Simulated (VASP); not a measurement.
Write the native input for VASP 6.6.1 that does the following.

```
Task                   : single point
Functional             : PBE
Potentials or basis    : VASP PAW PBE potentials, release 64 (Y_sv)
Cutoff                 : 400 eV
k mesh                 : 1 × 1 × 1
Occupations            : fermi-dirac, width 0.1 eV
Spin                   : collinear spin
Starting moments       : [1.0] μB
Dipole correction      : no
Further INCAR settings : ALGO = Normal; EDIFF = 1e-06; NBANDS = 16
```

The structure of Y lies in POSCAR:

```
Y
1.0
    7.6000000000      0.0000000000      0.0000000000
    0.0000000000      8.2000000000      0.0000000000
    0.0000000000      0.0000000000      8.7000000000
Y
1
Direct
    0.1700000000      0.3700000000      0.6300000000
```

These files were run (other wordings do the same):

INCAR

```
PREC = Accurate
ENCUT = 400
EDIFF = 1E-6
ISMEAR = -1
SIGMA = 0.1
LREAL = False
LASPH = True
NELM = 200
ALGO = Normal
ISIF = 2
LWAVE = False
LCHARG = True
ISPIN = 2
MAGMOM = 1
LORBIT = 11
LMAXMIX = 4
GGA = PE
LELF = True
LVHAR = True
NBANDS = 16
GGA_COMPAT = False
```

KPOINTS

```
Automatic mesh
0
Gamma
  1 1 1
```

Potentials or basis: VASP PAW PBE potentials, release 64 (Y_sv).

Launch:

```sh
$ cat potpaw_PBE.64/Y_sv/POTCAR > POTCAR
$ mpirun -np 1 vasp_gam > vasp.out
```

It gave:

The gap between the frontier levels is 0.02 eV. The net moment is 1.00 μB per cell and the site moments are Y +0.68 μB. The valence electrons inside the program's atomic spheres are Y 8.97.

Run time: 4.3 min on 1 thread of Intel Xeon 8259CL (shared host), peak memory 0.52 GiB.
